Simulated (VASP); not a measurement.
Write the native input for VASP 6.6.1 that does the following.

* Task: relaxation of cell and atoms
* Functional: PBE
* Potentials or basis: VASP PAW PBE potentials, release 64 (In_d, As)
* Cutoff: 500 eV
* k mesh: 4 × 4 × 4
* Occupations: gaussian, width 0.1 eV
* Spin: no spin polarisation
* Dipole correction: no
* Further INCAR settings: ALGO = Normal; EDIFF = 1e-07; IBRION = 2; EDIFFG = -0.04; NSW = 90; ISIF = 3

The structure of In2As lies in POSCAR:

```
In2As
1.0
    0.0000000000      3.2601288800      3.2601288800
    3.2601288800      0.0000000000      3.2601288800
    3.2601288800      3.2601288800      0.0000000000
In As
2 1
Direct
    0.2500000000      0.2500000000      0.2500000000
    0.5000000000      0.5000000000      0.5000000000
    0.0000000000      0.0000000000      0.0000000000
```

The cell was generated, and may not be a known phase.

One way to write it, as run:

INCAR

```
PREC = Accurate
ENCUT = 500
EDIFF = 1E-7
ISMEAR = 0
SIGMA = 0.1
LREAL = F
LASPH = T
NELM = 120
ALGO = Normal
ISIF = 3
LWAVE = F
LCHARG = F
GGA = PE
IBRION = 2
NSW = 90
EDIFFG = -0.04
GGA_COMPAT = F
NELMIN = 4
```

KPOINTS

```
Automatic mesh
0
Gamma
  4 4 4
```

Potentials or basis: VASP PAW PBE potentials, release 64 (In_d, As).

Launch:

```console
$ cat potpaw_PBE.64/In_d/POTCAR potpaw_PBE.64/As/POTCAR > POTCAR
$ mpirun -np 1 vasp_std > vasp.out
```

Results of the run:

| Property | Result |
| --- | --- |
| Relaxed volume | 28.89 Å³/atom |
| Relaxed cell | a = 4.967 Å, b = 4.967 Å, c = 4.967 Å, α = 60.00°, β = 60.00°, γ = 60.00° |
| Space group after relaxing (to 0.1 Å) | F-43m (No. 216) |
| Energy gained by relaxing | 212.1 meV/atom |
| Ionic steps | 3 |
| Pressure after relaxing | 0.0 GPa |
| Band gap on the k mesh | zero (an odd number of electrons rules out a gap without spin polarisation) |

Caveat: the k points lie up to 0.39 Å⁻¹ apart in the final cell, too coarse for converged energies and pressures of a metal; the volume moved by over 15 % at a fixed basis, so the end points are rough; spin-orbit coupling is left out, which moves the levels of the heavy elements.

Wall time 40 s on 1 thread of Intel Xeon 8481C (shared host), peak memory 0.21 GiB.
